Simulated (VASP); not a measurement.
# CmAs (P1) in VASP: notebook

Runs on CmAs. Level: PBE. Tasks: single point.

Everything below comes from runs of VASP 6.6.1. Logs are shortened: lines on timing, memory, paths and dates and some standing lists are left out, and cuts for length are marked.

## Step 1: The cell of the first run

The typed cell holds 4 atoms: a = 4.126 Å, b = 4.140 Å, c = 6.003 Å, α = 90.54°, β = 90.18°, γ = 89.34°.

## Step 2: Single point, PBE, collinear spin

INCAR

```
PREC = Accurate
ENCUT = 520
EDIFF = 1E-6
ISMEAR = -1
SIGMA = 0.1
LREAL = F
LASPH = T
NELM = 150
ALGO = Normal
ISIF = 2
LWAVE = F
LCHARG = T
ISPIN = 2
MAGMOM = 7 -7 0 0
LORBIT = 11
LMAXMIX = 6
GGA = PE
LELF = T
LVHAR = T
NBANDS = 35
```

KPOINTS

```
Automatic mesh
0
Gamma
  4 4 3
  0.5 0 0.5
```

POSCAR

```
CmAs
1.0
   -2.9007650000     -0.0064360000      2.9343060000
    2.9108890000     -0.0196280000      2.9444300000
   -0.0131920000      6.0028100000     -0.0260640000
Cm As
2 2
Direct
    0.0272120000      0.0155140000      0.5083980000
    0.5223050000      0.5618420000      0.0268670000
    0.0104480000      0.9112090000      0.0003890000
    0.5480640000      0.3724870000      0.4829440000
```

Potentials or basis: VASP PAW PBE potentials, release 64 (Cm, As).

Command:

```bash
$ cat potpaw_PBE.64/Cm/POTCAR potpaw_PBE.64/As/POTCAR > POTCAR
$ mpirun -np 1 vasp_std > vasp.out
```

OUTCAR:

```text
PREC = Accurate
   ENCUT = 520
   EDIFF = 1E-6
   ISMEAR = -1
   LREAL = F
   LASPH = T
   NELM = 150
   ISIF = 2
   ISPIN = 2
   LORBIT = 11
   GGA = PE

 ion  position               nearest neighbor table
   1  0.027  0.016  0.508-   4 2.46   4 2.63   3 2.99   3 3.08
   2  0.522  0.562  0.027-   3 2.50   3 2.55   4 2.86
   3  0.010  0.911  0.000-   2 2.50   2 2.55   1 2.99   1 3.08
   4  0.548  0.372  0.483-   1 2.46   1 2.63   2 2.86

  LATTYP: Found a triclinic cell.
 ALAT       =    10.1821424351
 B/A-ratio  =     0.9044667695
 C/A-ratio  =     1.4849652183
 COS(alpha) =     0.0003429845
 COS(beta)  =     0.6873554545
 COS(gamma) =     0.7229472807

  Lattice vectors:

 A1 = (  -5.8085860000,  -5.9635540000,  -5.8627960000)
 A2 = (  -8.7225430000,   0.0328200000,  -2.9545540000)
 A3 = (   2.9170250000, -11.9731200000,  -8.7609140000)

Analysis of symmetry for initial positions (statically):
=====================================================================
 Subroutine PRICEL returns:
 Original cell was already a primitive cell.

 Routine SETGRP: Setting up the symmetry group for a
 triclinic supercell.

 Subroutine GETGRP returns: Found  1 space group operations
 (whereof  1 operations were pure point group operations)
 out of a pool of  2 trial point group operations.

The static configuration has the point symmetry C_1 .

Analysis of symmetry for dynamics (positions and initial velocities):
=====================================================================
 Subroutine PRICEL returns:
 Original cell was already a primitive cell.

 Routine SETGRP: Setting up the symmetry group for a
 triclinic supercell.

 Subroutine GETGRP returns: Found  1 space group operations
 (whereof  1 operations were pure point group operations)
 out of a pool of  2 trial point group operations.

The dynamic configuration has the point symmetry C_1 .

Analysis of structural, dynamic, and magnetic symmetry:
=====================================================================
 Subroutine PRICEL returns:
 Original cell was already a primitive cell.

 Routine SETGRP: Setting up the symmetry group for a
 triclinic supercell.

 Subroutine GETGRP returns: Found  1 space group operations
 (whereof  1 operations were pure point group operations)
 out of a pool of  2 trial point group operations.

The overall configuration has the point symmetry C_1 .

 Subroutine INISYM returns: Found  1 space group operations
 (whereof  1 operations are pure point group operations),
 and found     1 'primitive' translations

----------------------------------------------------------------------------------------

                                     Primitive cell

  volume of cell :     102.5408

  direct lattice vectors                    reciprocal lattice vectors
    -2.900765000 -0.006436000  2.934306000    -0.172364080  0.000361090  0.170403030
     2.910889000 -0.019628000  2.944430000     0.171774767  0.001114824  0.169813717
    -0.013192000  6.002810000 -0.026064000     0.000376867  0.166592680  0.000737957

  length of vectors
     4.126091457  4.140450224  6.002881080     0.242377184  0.241546086  0.166594741

  position of ions in fractional coordinates (direct lattice)
     0.027212000  0.015514000  0.508398000
     0.522305000  0.561842000  0.026867000
     0.010448000  0.911209000  0.000389000
     0.548064000  0.372487000  0.482944000

  ion indices of the primitive-cell ions
   primitive index   ion index
                 1           1
                 2           2
                 3           3
                 4           4

----------------------------------------------------------------------------------------

 KPOINTS: Automatic mesh

Automatic generation of k-mesh.
 Grid dimensions read from file:
 generate k-points for:    4    4    3

 Generating k-lattice:

  Cartesian coordinates                     Fractional coordinates (reciprocal lattice)
    -0.043091020  0.000090273  0.042600757     0.250000000  0.000000000  0.000000000
     0.042943692  0.000278706  0.042453429     0.000000000  0.250000000  0.000000000
     0.000125622  0.055530893  0.000245986     0.000000000  0.000000000  0.333333333

  Length of vectors
     0.060594296  0.060386522  0.055531580

  Shift w.r.t. Gamma in fractional coordinates (k-lattice)
     0.500000000  0.000000000  0.500000000

 Subroutine IBZKPT returns following result:
 ===========================================

 Found     24 irreducible k-points:

 Following reciprocal coordinates:
            Coordinates               Weight
  0.125000  0.000000  0.166667      2.000000
  0.375000 -0.000000  0.166667      2.000000
 -0.375000  0.000000  0.166667      2.000000
 -0.125000  0.000000  0.166667      2.000000
  0.125000  0.250000  0.166667      2.000000
  0.375000  0.250000  0.166667      2.000000
[... 16 lines left out ...]
  0.125000  0.500000  0.500000      2.000000
  0.375000  0.500000  0.500000      2.000000
   k-points           NKPTS =     24   k-points in BZ     NKDIM =     24   number of bands    NBANDS=     35
   number of dos      NEDOS =    301   number of ions     NIONS =      4
   total plane-waves  NPLWV =  49152
   dimension x,y,z NGX =    32 NGY =   32 NGZ =   48
   dimension x,y,z NGXF=    64 NGYF=   64 NGZF=   96
   ions per type =               2   2
   NGX,Y,Z   is equivalent  to a cutoff of  12.89, 12.85, 13.29 a.u.
   NGXF,Y,Z  is equivalent  to a cutoff of  25.79, 25.70, 26.59 a.u.
 SYSTEM =  unknown system
   PREC   = accura    normal or accurate (medium, high low for compatibility)
   ISTART =      0    job   : 0-new  1-cont  2-samecut
   ICHARG =      2    charge: 1-file 2-atom 10-const
   ISPIN  =      2    spin polarized calculation?
   LNONCOLLINEAR =      F non collinear calculations
   LSORBIT =      F    spin-orbit coupling
   LASPH  =      T    aspherical Exc in radial PAW
   ENCUT  =  520.0 eV  38.22 Ry    6.18 a.u.   7.67  7.70 11.16*2*pi/ulx,y,z
   NELM   =    150;   NELMIN=  2; NELMDL= -5     # of ELM steps
   EDIFF  = 0.1E-05   stopping-criterion for ELM
   LREAL  =      F    real-space projection
   EDIFFG = 0.1E-04   stopping-criterion for IOM
   NSW    =      0    number of steps for IOM
   IBRION =     -1    ionic relax: 0-MD 1-quasi-New 2-CG
   NFREE  =      0    steps in history (QN), initial steepest desc. (CG)
   ISIF   =      2    stress and relaxation
   ISYM   =      2    0-nonsym 1-usesym 2-fastsym
   POTIM  = 0.5000    time-step for ionic-motion
   TEBEG  =    0.0;   TEEND  =   0.0 temperature during run
   PSTRESS=    0.0 pullay stress
   NELECT =      46.0000    total number of electrons
   NUPDOWN=      -1.0000    fix difference up-down
   EMIN   =  10.00;   EMAX   =-10.00  energy-range for DOS
   EFERMI =   0.00;   METHOD = LEGACY
   ISMEAR =    -1;   SIGMA  =   0.10  broadening in eV -4-tet -1-fermi 0-gaus
   EFERMI_NEDOS =   21; number of points for ismear=-14 and -15
   IALGO  =     38    algorithm
   IMIX   =      4    mixing-type and parameters
     AMIX     =   0.40;   BMIX     =  1.00
     AMIX_MAG =   1.60;   BMIX_MAG =  1.00
  volume/ion in A,a.u.               =      25.64       172.99
  Fermi-wavevector in a.u.,A,eV,Ry     =   1.253224  2.368249 21.368898  1.570570
  Thomas-Fermi vector in A             =   2.387087
   LORBIT       =     11    0 simple, 1 ext, 2 COOP (PROOUT), +10 PAW based schemes
   GGA     = PE    functional components
   LHFCALC =     F    Hartree Fock is set to
   AEXX    =    0.0000 exact exchange contribution
   IVDW    =     0    specifies the selected vdW correction
   LEPSILON=     F    determine dielectric tensor
   LRPA    =     F    only Hartree local field effects (RPA)
 spin polarized calculation
  energy-cutoff  :      520.00
  volume of cell :      102.54
 maximum number of plane-waves:      2772
   NGX = 15   NGY = 15   NGZ = 23

 number of electron      46.0000000 magnetization       0.0001037

 number of electron      46.0000000 magnetization      -0.0002780

 Free energy of the ion-electron system (eV)
  ---------------------------------------------------
  ext. energy  EPLUGINS =         0.00000000
  ---------------------------------------------------
  free energy    TOTEN  =       -47.75630849 eV

  energy without entropy =      -47.75233828  energy(sigma->0) =      -47.75432338

 E-fermi :   7.4798     XC(G=0): -10.4571

 val. band max:        7.0919104983   @ k =   0.1250   0.0000   0.1667
 cond. band min:       7.8443786578   @ k =   0.3750   0.5000   0.1667
 fundamental gap:      0.7524681595
 Fermi energy:         7.4798071975

 spin component 1

 k-point     1 :       0.1250    0.0000    0.1667
  band No.  band energies     occupation
      1     -44.2494      1.00000
      2     -40.5514      1.00000
      3     -14.3062      1.00000
      4     -14.1509      1.00000
      5     -14.1257      1.00000
      6     -11.6625      1.00000
[... 901 lines left out ...]
     34      10.8079      0.00000
     35      12.0861      0.00000
 Fermi energy:         7.4798071975

 spin component 2

 k-point     1 :       0.1250    0.0000    0.1667
  band No.  band energies     occupation
      1     -44.2122      1.00000
      2     -40.5888      1.00000
      3     -14.2442      1.00000
      4     -14.1449      1.00000
      5     -14.1089      1.00000
      6     -11.7307      1.00000
[... 901 lines left out ...]
     34      10.7968      0.00000
     35      12.0833      0.00000

------------------------ aborting loop because EDIFF is reached ----------------------------------------

  FORCE on cell =-STRESS in cart. coord.  units (eV):
  Direction    XX          YY          ZZ          XY          YZ          ZX
  --------------------------------------------------------------------------------------
  -------------------------------------------------------------------------------------
  Total       13.6522709     -0.7092314     10.3120595     -1.2453117     -0.9325318     -4.6652402
  in kB      213.3138156    -11.0815893    161.1237269    -19.4577290    -14.5706099    -72.8933813
  external PRESSURE =     121.1186511 kB  Pullay stress =       0.0000000 kB

 VOLUME and BASIS-vectors are now :
 -----------------------------------------------------------------------------
  energy-cutoff  :      520.00
  volume of cell :      102.54
      direct lattice vectors                 reciprocal lattice vectors
    -2.900765000 -0.006436000  2.934306000    -0.172364080  0.000361090  0.170403030
     2.910889000 -0.019628000  2.944430000     0.171774767  0.001114824  0.169813717
    -0.013192000  6.002810000 -0.026064000     0.000376867  0.166592680  0.000737957

 POSITION                                       TOTAL-FORCE (eV/Angst)
 -----------------------------------------------------------------------------------
     -0.04048      3.05134      0.11228        -3.644062      0.315990     -1.476365
      0.12002      0.14689      3.18621        -2.589978     -0.459663     -3.201766
      2.62212     -0.01562      2.71364         2.334724     -0.243098      3.127386
     -0.51191      2.88818      2.69236         3.899316      0.386772      1.550745
 -----------------------------------------------------------------------------------
    total drift:                                0.000619      0.000518      0.000134

  FREE ENERGIE OF THE ION-ELECTRON SYSTEM (eV)
  ---------------------------------------------------
  free  energy   TOTEN  =       -47.7563084907 eV

  energy  without entropy=      -47.7523382767  energy(sigma->0) =      -47.75432338

 total charge

# of ion       s       p       d       f       tot
--------------------------------------------------
    1        2.180   6.285   0.869   7.043  16.377
    2        2.183   6.286   0.883   7.041  16.394
    3        1.229   1.710   0.029   0.000   2.967
    4        1.232   1.700   0.028   0.000   2.961
--------------------------------------------------
tot          6.825  15.981   1.809  14.084  38.698

 magnetization (x)

# of ion       s       p       d       f       tot
--------------------------------------------------
    1        0.027  -0.092   0.147   6.591   6.673
    2       -0.029   0.091  -0.147  -6.592  -6.676
    3        0.006   0.037  -0.007   0.000   0.036
    4       -0.006  -0.038   0.007   0.000  -0.036
--------------------------------------------------
tot         -0.001  -0.002  -0.000  -0.001  -0.004
```

Wall time 5.2 min (1 thread of Intel Xeon Platinum 8259CL at 2.50GHz (Skylake/Cascade Lake), shared host); peak memory 0.34 GiB.

Results:

```yaml
Free_energy: -47.7563 eV
Pressure: 12.1 GPa
Largest_force: 4.214 eV/Å
Band_gap_on_the_k_mesh: 0.75 eV (least direct gap 1.04 eV)
Net_moment: 0.00 μB per cell
Site_moments: Cm +6.67, -6.68; As +0.04, -0.04 μB
Valence_electrons_inside_the_program's_atomic_spheres: Cm 16.38, 16.39; As 2.97, 2.96
```

Forces in eV/Å, atoms in the order of the input:
```
Cm  -3.644  0.316 -1.476
Cm  -2.590 -0.460 -3.202
As   2.335 -0.243  3.127
As   3.899  0.387  1.551
```

Stress tensor (GPa, compression positive):
```
21.33 -1.95 -7.29
-1.95 -1.11 -1.46
-7.29 -1.46 16.11
```

Caveat: the magnetic or orbital state may not be the lowest; the stress differs along the axes, from -1 to 21 GPa; spin-orbit coupling is left out, which moves the levels of the heavy elements; a shifted mesh leaves out Γ, where band edges can lie; forces of over 1 eV/Å act on the atoms, so gaps and moduli don't describe the material at rest. A k mesh can miss the band edges.

## Step 3: Single point, PBE, collinear spin

INCAR

```
SYSTEM = CmAs
ALGO = Normal
EDIFF = 1E-6
ENCUT = 520
GGA = PE
ISIF = 2
ISMEAR = -1
ISPIN = 2
LASPH = .TRUE.
LCHARG = .FALSE.
LMAXMIX = 6
LORBIT = 11
LREAL = .FALSE.
LWAVE = .FALSE.
MAGMOM = 6.98 7.02 -0.04 -0.05
NBANDS = 35
NELM = 150
PREC = Accurate
SIGMA = 0.1
```

KPOINTS is that of step 2.

POSCAR is that of step 2.

Potentials or basis: VASP PAW PBE potentials, release 64 (Cm, As).

Command:

```bash
$ cat potpaw_PBE.64/Cm/POTCAR potpaw_PBE.64/As/POTCAR > POTCAR
$ mpirun -np 1 vasp_std > vasp.out
```

It took 8.4 min on 1 thread of Intel Xeon Platinum 8259CL at 2.50GHz (Skylake/Cascade Lake), shared host; peak memory 0.35 GiB.

The run converged. Its results:

| Quantity | Value |
| --- | --- |
| Free energy | -47.7554 eV |
| Pressure | 12.6 GPa |
| Largest force | 4.210 eV/Å |
| Band gap on the k mesh | 0.83 eV (least direct gap 0.84 eV) |
| Net moment | 14.00 μB per cell |
| Site moments | Cm +6.72, +6.73; As -0.06 μB |
| Valence electrons inside the program's atomic spheres | Cm 16.37, 16.39; As 2.97, 2.96 |

Forces in eV/Å, atoms in the order of the input:
```
Cm  -3.655  0.337 -1.477
Cm  -2.583 -0.445 -3.206
As   2.338 -0.256  3.140
As   3.900  0.364  1.543
```

Stress tensor (GPa, compression positive):
```
21.82 -1.97 -7.27
-1.97 -0.75 -1.48
-7.27 -1.48 16.59
```

Levels at points of the mesh, in eV from the valence-band top:
Spin up:
```
           k point  band 28  band 29  band 30  band 31  band 32  band 33
(0.12, 0.00, 0.17)    -0.58    -0.33    -0.07     1.14     1.34     1.85
```
Spin down:
| k point | band 13 | band 14 | band 15 | band 16 | band 17 | band 18 | band 19 | band 20 |
| --- | --- | --- | --- | --- | --- | --- | --- | --- |
| (0.12, 0.00, 0.17) | -1.90 | -1.24 | -1.06 | -0.93 | 1.06 | 1.15 | 1.35 | 1.40 |

Caveat: the magnetic or orbital state may not be the lowest; the stress differs along the axes, from -1 to 22 GPa; spin-orbit coupling is left out, which moves the levels of the heavy elements; a shifted mesh leaves out Γ, where band edges can lie; forces of over 1 eV/Å act on the atoms, so gaps and moduli don't describe the material at rest. A k mesh can miss the band edges.
